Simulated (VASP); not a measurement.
# BN (P6_3mc) in VASP: relaxation of cell and atoms with PBE

Aim: the relaxation of cell and atoms of BN with PBE.

Everything below comes from runs of VASP 6.6.1. Logs are shortened: lines on timing, memory, paths and dates and some standing lists are left out, and cuts for length are marked.

### Step 1. The cell of the first run

Symmetry: P6_3mc, No. 186, hexagonal system. The conventional cell has a = 2.548 Å, b = 2.548 Å, c = 4.213 Å, α = 90.00°, β = 90.00°, γ = 120.00°. Within 2.1 Å of B (site symmetry 3m) lie 4 N at 1.56 to 1.58 Å. Within 2.1 Å of N (site symmetry 3m) lie 4 B at 1.56 to 1.58 Å.

### Step 2. Relaxation of cell and atoms, PBE, target pressure 1e-06 GPa, at which the enthalpy is minimised

INCAR reads:

```
SYSTEM = BN
PREC = Accurate
ENCUT = 600
EDIFF = 1E-7
ISMEAR = 0
SIGMA = 0.02
LREAL = .False.
LASPH = .True.
NELM = 120
ALGO = Normal
ISIF = 3
LWAVE = .False.
LCHARG = .False.
GGA = PE
IBRION = 2
NSW = 70
EDIFFG = -0.004
PSTRESS = 9.999999999999999e-06
GGA_COMPAT = .False.
NELMIN = 4
```

KPOINTS reads:

```
Automatic mesh
0
Gamma
  18 18 8
  0 0 0
```

POSCAR reads:

```
BN
1.0
    2.5477344534      0.0000000000      0.0000000000
   -1.2738672267      2.2064027588      0.0000000000
    0.0000000000      0.0000000000      4.2133666221
B N
2 2
Direct
    0.6666666667      0.3333333333      0.0002208420
    0.3333333333      0.6666666667      0.5002208420
    0.6666666667      0.3333333333      0.3747791580
    0.3333333333      0.6666666667      0.8747791580
```

Potentials or basis: VASP PAW PBE potentials, release 64 (B, N).

Launch:

```bash
$ cat potpaw_PBE.64/B/POTCAR potpaw_PBE.64/N/POTCAR > POTCAR
$ mpirun -np 1 vasp_std > vasp.out
```

OUTCAR:

```text
SYSTEM = BN
   PREC = Accurate
   ENCUT = 600
   EDIFF = 1E-7
   ISMEAR = 0
   LREAL = .False.
   LASPH = .True.
   NELM = 120
   ISIF = 3
   GGA = PE
   IBRION = 2
   NSW = 70
   EDIFFG = -0.004
   PSTRESS = 9.999999999999999e-06
   NELMIN = 4

 ion  position               nearest neighbor table
   1  0.667  0.333  0.000-   4 1.56   4 1.56   4 1.56   3 1.58
   2  0.333  0.667  0.500-   3 1.56   3 1.56   3 1.56   4 1.58
   3  0.667  0.333  0.375-   2 1.56   2 1.56   2 1.56   1 1.58
   4  0.333  0.667  0.875-   1 1.56   1 1.56   1 1.56   2 1.58

  LATTYP: Found a hexagonal cell.
 ALAT       =     2.5477344534
 C/A-ratio  =     1.6537699274

  Lattice vectors:

 A1 = (   2.5477344534,   0.0000000000,   0.0000000000)
 A2 = (  -1.2738672267,   2.2064027588,   0.0000000000)
 A3 = (   0.0000000000,   0.0000000000,   4.2133666221)

Analysis of symmetry for initial positions (statically):
=====================================================================
 Subroutine PRICEL returns:
 Original cell was already a primitive cell.

 Routine SETGRP: Setting up the symmetry group for a
 hexagonal supercell.

 Subroutine GETGRP returns: Found 12 space group operations
 (whereof  6 operations were pure point group operations)
 out of a pool of 24 trial point group operations.

The static configuration has the point symmetry C_3v.
 The point group associated with its full space group is C_6v.

Analysis of symmetry for dynamics (positions and initial velocities):
=====================================================================
 Subroutine PRICEL returns:
 Original cell was already a primitive cell.

 Routine SETGRP: Setting up the symmetry group for a
 hexagonal supercell.

 Subroutine GETGRP returns: Found 12 space group operations
 (whereof  6 operations were pure point group operations)
 out of a pool of 24 trial point group operations.

The dynamic configuration has the point symmetry C_3v.
 The point group associated with its full space group is C_6v.

 Subroutine INISYM returns: Found 12 space group operations
 (whereof  6 operations are pure point group operations),
 and found     1 'primitive' translations

----------------------------------------------------------------------------------------

                                     Primitive cell

  volume of cell :      23.6847

  direct lattice vectors                    reciprocal lattice vectors
     2.547734453  0.000000000  0.000000000     0.392505584  0.226613205  0.000000000
    -1.273867227  2.206402759  0.000000000     0.000000000  0.453226409  0.000000000
     0.000000000  0.000000000  4.213366622     0.000000000  0.000000000  0.237339897

  length of vectors
     2.547734453  2.547734453  4.213366622     0.453226409  0.453226409  0.237339897

  position of ions in fractional coordinates (direct lattice)
     0.666666667  0.333333333  0.000220842
     0.333333333  0.666666667  0.500220842
     0.666666667  0.333333333  0.374779158
     0.333333333  0.666666667  0.874779158

  ion indices of the primitive-cell ions
   primitive index   ion index
                 1           1
                 2           2
                 3           3
                 4           4

----------------------------------------------------------------------------------------

 KPOINTS: Automatic mesh

Automatic generation of k-mesh.
 Grid dimensions read from file:
 generate k-points for:   18   18    8

 Generating k-lattice:

  Cartesian coordinates                     Fractional coordinates (reciprocal lattice)
     0.021805866  0.012589622  0.000000000     0.055555556  0.000000000  0.000000000
     0.000000000  0.025179245  0.000000000     0.000000000  0.055555556  0.000000000
     0.000000000  0.000000000  0.029667487     0.000000000  0.000000000  0.125000000

  Length of vectors
     0.025179245  0.025179245  0.029667487

  Shift w.r.t. Gamma in fractional coordinates (k-lattice)
     0.000000000  0.000000000  0.000000000

 Subroutine IBZKPT returns following result:
 ===========================================

 Found    185 irreducible k-points:

 Following reciprocal coordinates:
            Coordinates               Weight
  0.000000  0.000000  0.000000      1.000000
  0.055556  0.000000  0.000000      6.000000
  0.111111  0.000000  0.000000      6.000000
  0.166667  0.000000  0.000000      6.000000
  0.222222  0.000000  0.000000      6.000000
  0.277778  0.000000  0.000000      6.000000
[... 16 lines left out ...]
  0.333333  0.111111  0.000000     12.000000
  0.388889  0.111111  0.000000     12.000000
 [... further k-points ...]
   k-points           NKPTS =    185   k-points in BZ     NKDIM =    185   number of bands    NBANDS=     12
   number of dos      NEDOS =    301   number of ions     NIONS =      4
   total plane-waves  NPLWV =  14400
   dimension x,y,z NGX =    20 NGY =   20 NGZ =   36
   dimension x,y,z NGXF=    40 NGYF=   40 NGZF=   72
   ions per type =               2   2
   NGX,Y,Z   is equivalent  to a cutoff of  13.05, 13.05, 14.20 a.u.
   NGXF,Y,Z  is equivalent  to a cutoff of  26.10, 26.10, 28.41 a.u.
 SYSTEM =  BN
   PREC   = accura    normal or accurate (medium, high low for compatibility)
   ISTART =      0    job   : 0-new  1-cont  2-samecut
   ICHARG =      2    charge: 1-file 2-atom 10-const
   ISPIN  =      1    spin polarized calculation?
   LNONCOLLINEAR =      F non collinear calculations
   LSORBIT =      F    spin-orbit coupling
   LASPH  =      T    aspherical Exc in radial PAW
   ENCUT  =  600.0 eV  44.10 Ry    6.64 a.u.   5.09  5.09  8.42*2*pi/ulx,y,z
   NELM   =    120;   NELMIN=  4; NELMDL= -5     # of ELM steps
   EDIFF  = 0.1E-06   stopping-criterion for ELM
   LREAL  =      F    real-space projection
   EDIFFG = -.4E-02   stopping-criterion for IOM
   NSW    =     70    number of steps for IOM
   IBRION =      2    ionic relax: 0-MD 1-quasi-New 2-CG
   NFREE  =      1    steps in history (QN), initial steepest desc. (CG)
   ISIF   =      3    stress and relaxation
   ISYM   =      2    0-nonsym 1-usesym 2-fastsym
   POTIM  = 0.5000    time-step for ionic-motion
   TEBEG  =    0.0;   TEEND  =   0.0 temperature during run
   PSTRESS=    0.0 pullay stress
   NELECT =      16.0000    total number of electrons
   NUPDOWN=      -1.0000    fix difference up-down
   EMIN   =  10.00;   EMAX   =-10.00  energy-range for DOS
   EFERMI =   0.00;   METHOD = LEGACY
   ISMEAR =     0;   SIGMA  =   0.02  broadening in eV -4-tet -1-fermi 0-gaus
   EFERMI_NEDOS =   21; number of points for ismear=-14 and -15
   IALGO  =     38    algorithm
   IMIX   =      4    mixing-type and parameters
     AMIX     =   0.40;   BMIX     =  1.00
     AMIX_MAG =   1.60;   BMIX_MAG =  1.00
  volume/ion in A,a.u.               =       5.92        39.96
  Fermi-wavevector in a.u.,A,eV,Ry     =   1.436455  2.714507 28.074310  2.063404
  Thomas-Fermi vector in A             =   2.555642
   LORBIT       =      0    0 simple, 1 ext, 2 COOP (PROOUT), +10 PAW based schemes
   GGA     = PE    functional components
   LHFCALC =     F    Hartree Fock is set to
   AEXX    =    0.0000 exact exchange contribution
   IVDW    =     0    specifies the selected vdW correction
   LEPSILON=     F    determine dielectric tensor
   LRPA    =     F    only Hartree local field effects (RPA)
 conjugate gradient relaxation of ions
 non-spin polarized calculation
 Gauss-broadening in eV      SIGMA  =   0.02
  energy-cutoff  :      600.00
  volume of cell :       23.68
 maximum number of plane-waves:       807
   NGX = 11   NGY = 11   NGZ = 17

--------------------------------------- Ionic step        1  -------------------------------------------

 number of electron      16.0000003 magnetization

 Free energy of the ion-electron system (eV)
  ---------------------------------------------------
  ext. energy  EPLUGINS =         0.00000000
  ---------------------------------------------------
  free energy    TOTEN  =       -34.83760458 eV

  energy without entropy =      -34.83760458  energy(sigma->0) =      -34.83760458

------------------------ aborting loop because EDIFF is reached ----------------------------------------

  FORCE on cell =-STRESS in cart. coord.  units (eV):
  Direction    XX          YY          ZZ          XY          YZ          ZX
  --------------------------------------------------------------------------------------
  -------------------------------------------------------------------------------------
  Total        0.4412995      0.4412995      0.4409779      0.0000000      0.0000000     -0.0000000
  in kB       29.8521658     29.8521658     29.8304111      0.0000000      0.0000000     -0.0000000
  external PRESSURE =      29.8449042 kB  Pullay stress =       0.0000100 kB
[... 185 lines left out ...]
  enthalpy is  TOTEN    =       -34.8393275455 eV   P V=        0.0000001490

--------------------------------------- Ionic step        6  -------------------------------------------

 number of electron      16.0000003 magnetization

 Free energy of the ion-electron system (eV)
  ---------------------------------------------------
  ext. energy  EPLUGINS =         0.00000000
  ---------------------------------------------------
  free energy    TOTEN  =       -34.83932974 eV

  energy without entropy =      -34.83932974  energy(sigma->0) =      -34.83932974

 E-fermi :   7.6073     XC(G=0): -12.7620

 val. band max:        7.4300795478   @ k =   0.0000   0.0000   0.0000
 cond. band min:      12.6393971485   @ k =   0.3333   0.3333   0.0000
 fundamental gap:      5.2093176007
 Fermi energy:         7.6072782091

 k-point     1 :       0.0000    0.0000    0.0000
  band No.  band energies     occupation
      1     -12.8573      2.00000
      2      -8.7498      2.00000
      3      -3.3907      2.00000
      4       5.3266      2.00000
      5       5.3266      2.00000
      6       7.1675      2.00000
      7       7.4301      2.00000
      8       7.4301      2.00000
      9      15.7626      0.00000
     10      15.7626      0.00000
     11      15.9835      0.00000
     12      16.8369      0.00000
[... 331 lines left out ...]
 k-point    24 :       0.3889    0.1111    0.0000
  band No.  band energies     occupation
      1      -9.0146      2.00000
      2      -7.2860      2.00000
      3      -1.7696      2.00000
      4       0.0130      2.00000
      5       0.5161      2.00000
      6       1.8045      2.00000
      7       3.3297      2.00000
      8       4.6571      2.00000
      9      14.6113      0.00000
     10      15.4802      0.00000
     11      18.3271      0.00000
     12      19.7955      0.00000

 [... further k-points ...]

------------------------ aborting loop because EDIFF is reached ----------------------------------------

  FORCE on cell =-STRESS in cart. coord.  units (eV):
  Direction    XX          YY          ZZ          XY          YZ          ZX
  --------------------------------------------------------------------------------------
  -------------------------------------------------------------------------------------
  Total        0.0004126      0.0004126     -0.0013278      0.0000000      0.0000000      0.0000000
  in kB        0.0276908      0.0276908     -0.0891176      0.0000000      0.0000000      0.0000000
  external PRESSURE =      -0.0112553 kB  Pullay stress =       0.0000100 kB
[... 19 lines left out ...]
  FREE ENERGIE OF THE ION-ELECTRON SYSTEM (eV)
  ---------------------------------------------------
  free  energy   TOTEN  =       -34.8393297413 eV

  energy  without entropy=      -34.8393297413  energy(sigma->0) =      -34.83932974

  enthalpy is  TOTEN    =       -34.8393295923 eV   P V=        0.0000001490

 reached required accuracy - stopping structural energy minimisation
```

It took 2.3 min on 1 thread of Intel Xeon 8481C, shared host; peak memory 0.18 GiB.

What came out:

```yaml
Free_energy: -34.8393 eV
Relaxed_volume: 5.97 Å³/atom
Relaxed_cell: a = 2.554 Å, b = 2.554 Å, c = 4.224 Å, α = 90.00°, β = 90.00°, γ = 120.00°
Space_group_after_relaxing_to_0.1_Å: P6_3mc (No. 186)
Energy_change_on_relaxing_the_run_minimises_the_enthalpy: -0.4 meV/atom
Ionic_steps: 6
Pressure_after_relaxing: 0.0 GPa
Band_gap_on_the_k_mesh: 5.21 eV (least direct gap 8.23 eV)
```

The path:
| step | energy change (eV) | largest force (eV/Å) | pressure (GPa) | volume (Å³) |
| --- | --- | --- | --- | --- |
| 1 | 0.0000 | 0.0018 | 2.98 | 23.68 |
| 2 | 0.0001 | 0.0139 | -2.97 | 24.06 |
| 3 | -0.0017 | 0.0060 | 0.00 | 23.87 |
| 4 | -0.0017 | 0.0062 | -0.05 | 23.88 |
| 5 | -0.0017 | 0.0063 | 0.04 | 23.87 |
| 6 | -0.0017 | 0.0002 | 0.00 | 23.87 |

Final structure:
```
CELL_PARAMETERS angstrom
2.55446 0.00000 0.00000
-1.27723 2.21223 0.00000
0.00000 0.00000 4.22435
ATOMIC_POSITIONS crystal
B 0.66667 0.33333 0.00020
B 0.33333 0.66667 0.50020
N 0.66667 0.33333 0.37480
N 0.33333 0.66667 0.87480
```

Caveat: the cell is relaxed towards a set pressure, so the run minimises the enthalpy, not the energy. Zero-point motion and thermal expansion aren't in these numbers.
